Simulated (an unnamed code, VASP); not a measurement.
## One calculation of NaRh, two programs

File INCAR:

```
SYSTEM = NaRh
PREC = Accurate ; ENCUT = 520
EDIFF = 1E-6 ; ISMEAR = 0
SIGMA = 0.1 ; LREAL = .False.
LASPH = .True. ; NELM = 150
ALGO = Normal ; ISIF = 2
LWAVE = .False. ; LCHARG = .False.
ISPIN = 2 ; MAGMOM = 0 1
LORBIT = 11 ; LMAXMIX = 4
GGA = PE ; NBANDS = 22
```

KPOINTS

```
Automatic mesh
0
Gamma
  4 8 8
  0 0 0
```

File POSCAR:

```
NaRh
1.0
    5.0127603922      0.0000000000      0.0000000000
    0.0000000000      1.3719729784      2.4131876387
    0.0000000000     -1.3719729784      2.4131876387
Na Rh
1 1
Direct
    0.5000000000      0.4134568009      0.4134568009
    0.0000000000      0.0869832582      0.0869832582
```

Input for the unnamed code:

```yaml
crystal:
  lattice:
    - [5.0127603922, 0.0, 0.0]
    - [0.0, 1.3719729784, 2.4131876387]
    - [0.0, -1.3719729784, 2.4131876387]
  atoms:
    - { symbol: Na, position: [0.5, 0.4134568009, 0.4134568009] }
    - { symbol: Rh, position: [0.0, 0.0869832582, 0.0869832582], spin: 1.0 }
basis:
  ecutwfc: 420
kpoints:
  mp_grid: { grid: [4, 8, 8] }
hamiltonian:
  xc: pbe
scf:
  occupations: { method: gaussian, width: 0.1 }
  lower_state_search: "off"
output:
  forces: true
  stress: true
  eigenvalues: true
  populations: true
magnetization:
  spin_polarized: true
```

Change from the starting cell: the structure that the rattled cell fell into.

Alike in both runs: task single point; functional PBE; k mesh 4 × 8 × 8; occupations gaussian, width 0.1 eV; collinear spin.

```csv
,VASP,unnamed code
version,VASP 6.6.1,unnamed code
potentials or method,"VASP PAW PBE potentials, release 64 (Na_pv, Rh_pv), cutoff 520 eV","scalar-relativistic, plane waves, PAW"
valence electrons in the cell,22,26
```

|  | VASP | unnamed code | unnamed code less VASP |
| --- | --- | --- | --- |
| gap on the k mesh at the Fermi level (eV) | none | none | - |
| pressure (GPa) | 0.0 | 0.0 | -0.07 |
| traceless stress, the component that is largest in VASP (GPa) | 0.60 | 0.60 | +0.001 |
| net moment per atom (μB) | 0.06 | 0.06 | +0.001 |

A gap of «none» marks a metal or a gap that the smearing closes. With one functional, cell and mesh, what is left measures potentials, basis and numerics. VASP's potentials hold 22 valence electrons a cell and the unnamed code's 26, so a difference there can come from the potentials and not from the codes.

How long it took:

|  | unnamed code | VASP |
| --- | --- | --- |
| wall time | 18 s | not given |
| run on | 1 thread | 1 core |
| processor | Arm Neoverse V2 | Intel Xeon Platinum 8259CL (Skylake/Cascade Lake) |
| launch command | `dft run input.yaml --threads 1 --pin off --max-ram 2048MiB --backend cpu --events-out ev --progress --plain --runs-dir out` | `mpirun -np 1 vasp_std > vasp.out` |

Each run was timed once on a shared host, so it is rough. A time includes anything else that the run computed. The unnamed code was a development build.
